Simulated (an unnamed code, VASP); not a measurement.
**Two plane-wave programs on InAs**

Contents of POSCAR:

```
InAs
1.0
   -0.0961747055      3.0500534818      3.0500534818
    3.0500534818     -0.0961747055      3.0500534818
    3.0500534818      3.0500534818     -0.0961747055
In As
1 1
Direct
   -0.0025179149     -0.0025179149     -0.0025179149
    0.2525179149      0.2525179149      0.2525179149
```

File INCAR.step1:

```
SYSTEM = InAs
PREC = Accurate ; ENCUT = 560
ISMEAR = -1 ; SIGMA = 0.02
LREAL = .False. ; LASPH = .True.
NELM = 120 ; NBANDS = 21
GGA = PE ; ALGO = Normal
EDIFF = 1E-5 ; LWAVE = .True.
LCHARG = .False. ; GGA_COMPAT = .False.
```

The input INCAR.step2:

```
SYSTEM = InAs
PREC = Accurate ; ENCUT = 560
EDIFF = 1E-6 ; ISMEAR = -1
SIGMA = 0.02 ; LREAL = .False.
LASPH = .True. ; NELM = 120
ALGO = Normal ; ISIF = 2
LWAVE = .False. ; LCHARG = .False.
METAGGA = R2SCAN ; LMIXTAU = .True.
NBANDS = 21 ; ISTART = 1
GGA_COMPAT = .False.
```

Contents of KPOINTS:

```
Automatic mesh
0
Gamma
  8 8 8
  0 0 0
```

Input for the unnamed code:

```yaml
crystal:
  lattice:
    - [-0.0961747055, 3.0500534818, 3.0500534818]
    - [3.0500534818, -0.0961747055, 3.0500534818]
    - [3.0500534818, 3.0500534818, -0.0961747055]
  atoms:
    - { symbol: In, position: [-0.0025179149, -0.0025179149, -0.0025179149] }
    - { symbol: As, position: [0.2525179149, 0.2525179149, 0.2525179149] }
kpoints:
  mp_grid: { grid: [8, 8, 8] }
  band_path:
    path:
      - [0.0, 0.0, 0.0]
      - [-0.5, -0.5, 0.0]
      - [-0.375, -0.375, 0.25]
      - [-0.375, 0.0, 0.375]
      - [0.0, 0.0, 0.5]
      - [-0.5, -0.25, 0.25]
      - [-0.028646, 0.0, 0.028646]
    npoints: 1
hamiltonian:
  xc: r2scan
scf:
  occupations: { method: fermi_dirac, width: 0.02 }
  n_extra_bands: 4
output:
  forces: true
  stress: true
  eigenvalues: true
```

Change from the starting cell: epitaxial_111 strain +3.0%.

Alike in both runs: task single point; functional r2SCAN; k mesh 8 × 8 × 8; occupations fermi-dirac, width 0.02 eV; no spin polarisation.

```csv
,VASP,unnamed code
version,VASP 6.6.1,unnamed code
potentials or method,"VASP PAW PBE potentials, release 64 (In_d, As_d)","plane waves, PAW"
plane-wave cutoff (eV),560,500
valence electrons in the cell,28,28
```

```csv
,VASP,unnamed code,unnamed code less VASP
pressure (GPa),-2.2,-2.2,+0.01
"traceless stress, the component that is largest in VASP (GPa)",1.08,1.07,-0.006
rms of the force components (eV/Å),0.005,0.005,+0.0002
```

VASP's potentials were made for PBE, not for r2SCAN. Atom by atom the forces differ by 0.000 eV/Å (rms over components).

How long it took:

- unnamed code: 6 s of wall time on 2 threads of an AMD EPYC 7R13 (Zen 3), started by `dft run input.yaml --threads 2 --pin off --max-ram 20275MiB --backend cpu --events-out ev --progress --plain --runs-dir out`.

Each run was timed once on a host shared with other jobs, which can slow it. A time includes anything else that the run computed. The unnamed code was a development build. These times show the scale of the cost.
